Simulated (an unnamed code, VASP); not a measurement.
# Two plane-wave programs on SnSe2

```
Sn Se
1.0
     3.81745    0.00000    0.00000
    -1.90872    3.30601    0.00000
     0.00000    0.00000    6.15468
Sn Se
1 2
Direct
  0.00000 0.00000 0.00000
  0.66667 0.33333 0.74217
  0.33333 0.66667 0.25783
```

Alike in both runs: task single point; functional PBEsol; k mesh 12 × 12 × 4; occupations gaussian, width 0.02 eV; no spin polarisation.

|  | VASP | unnamed code |
| --- | --- | --- |
| version | VASP 6.6.1 | unnamed code |
| potentials or method | VASP PAW PBE potentials, release 64 (Sn_d, Se) | scalar-relativistic, plane waves, PAW |
| plane-wave cutoff (eV) | 520 | 420 |
| valence electrons in the cell | 26 | 46 |

VASP gave:

- gap on the k mesh at the Fermi level (eV): 0.60
- least direct gap on the mesh (eV): 0.99
- pressure (GPa): 0.1
- rms of the force components (eV/Å): 0.010

Estimate the unnamed code's values.

gap on the k mesh at the Fermi level (eV): 0.60; least direct gap on the mesh (eV): 1.00; pressure (GPa): 0.0; rms of the force components (eV/Å): 0.001.

VASP's potentials were made for PBE, not for PBEsol. Atom by atom the forces differ by 0.009 eV/Å (rms over components). VASP's potentials hold 26 valence electrons a cell and the unnamed code's 46, so a difference there can come from the potentials and not from the codes.

Cost of the runs:

|  | VASP | unnamed code |
| --- | --- | --- |
| wall time | not given | 50 s |
| run on | 1 core | 1 thread |
| processor | AMD EPYC 7R32 (Zen 2) | Intel Xeon at 2.5 GHz (Skylake/Cascade Lake) |
| launch command | `mpirun -np 1 vasp_std > vasp.out` | `dft run input.yaml --threads 1 --pin off --max-ram 2560MiB --backend cpu --events-out ev --progress --plain --runs-dir out` |

Each run was timed once on a shared host, so it is rough. A time includes anything else that the run computed. The unnamed code was a development build. These times show the scale of the cost.
